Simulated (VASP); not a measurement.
Input of a VASP 6.6.1 run:

The input INCAR:

```
SYSTEM = ZnSe
ALGO = Normal ; EDIFF = 1E-6
ENCUT = 520 ; GGA = PS
ISIF = 2 ; ISMEAR = -1
LASPH = .TRUE. ; LCHARG = .FALSE.
LREAL = Auto ; LWAVE = .FALSE.
NBANDS = 86 ; NELM = 60
PREC = Accurate ; SIGMA = 0.02
```

The input KPOINTS:

```
Automatic mesh
0
Gamma
  2 2 2
  0.5 0.5 0.5
```

The input POSCAR:

```
ZnSe
1.0
   -5.6676000000     -5.6676000000      0.0000000000
    0.0000000000     -5.6676000000      5.6676000000
   -5.6676000000      0.0000000000      5.6676000000
Zn Se
8 8
Direct
    0.4983324511     -0.0068589879      0.0035254782
    0.0037534406      0.0064125909     -0.0153054203
    0.5045606606      0.4857152940     -0.0129658056
    0.0055416755      0.4991562566      0.0010858212
    0.5019486202     -0.0050843391      0.5181575976
   -0.0088098137     -0.0082901934      0.4949351577
    0.5162259157      0.5067425365      0.4969459736
    0.0043709860      0.5002560167      0.4934536665
    0.3671632613      0.3675062637      0.3878018032
    0.8843273167      0.3733930588      0.3731721540
    0.3803903769      0.8634830440      0.3818287282
    0.8647392194      0.8880273837      0.3827463124
    0.3693288164      0.3720419578      0.8665128097
    0.8740330122      0.3871729656      0.8684920425
    0.3719003635      0.8740180147      0.8856760357
    0.8698930764      0.8735337709      0.8815357471
```

Potentials or basis: VASP PAW PBE potentials, release 64 (Zn, Se).

Run with:

```sh
$ cat potpaw_PBE.64/Zn/POTCAR potpaw_PBE.64/Se/POTCAR > POTCAR
$ mpirun -np 1 vasp_std > vasp.out
```

**Question.** Estimate the largest force.

**Answer.** 1.871 eV/Å.

**Question.** Predict the band gap on the k mesh.

**Answer.** 2.23 eV (least direct gap 2.24 eV).

**Question.** Predict the pressure.

**Answer.** -0.3 GPa.

Forces on the atoms (eV/Å):
```
Zn  -0.277 -0.111  0.357
Zn  -0.025  0.117  0.500
Zn  -0.280  0.146  0.675
Zn   0.315  0.172  0.199
Zn   0.612  0.219  0.004
Zn  -1.205 -0.955  0.847
Zn   0.233  0.627 -0.572
Zn   0.042 -0.142  0.429
Se  -0.024 -0.934 -0.392
Se  -0.019  0.267 -0.217
Se   0.524 -0.401  0.726
Se   0.724  0.555 -1.633
Se  -0.539 -0.148 -0.091
Se  -0.147  0.327 -0.160
Se  -0.058  0.561 -0.461
Se   0.125 -0.302 -0.210
```

Caveat: the atoms stand as in a frame of molecular dynamics; the PAW data sets were made with another functional, which shifts forces and pressure a little; a shifted mesh leaves out Γ, where band edges can lie. A k mesh can miss the band edges.

Time and hardware: the PBEsol single point behind this (16 atoms in its input) took 16 min (wall time) on one MPI rank of Intel Xeon 6975P-C (Granite Rapids). The host was shared with other jobs, which can slow a run.
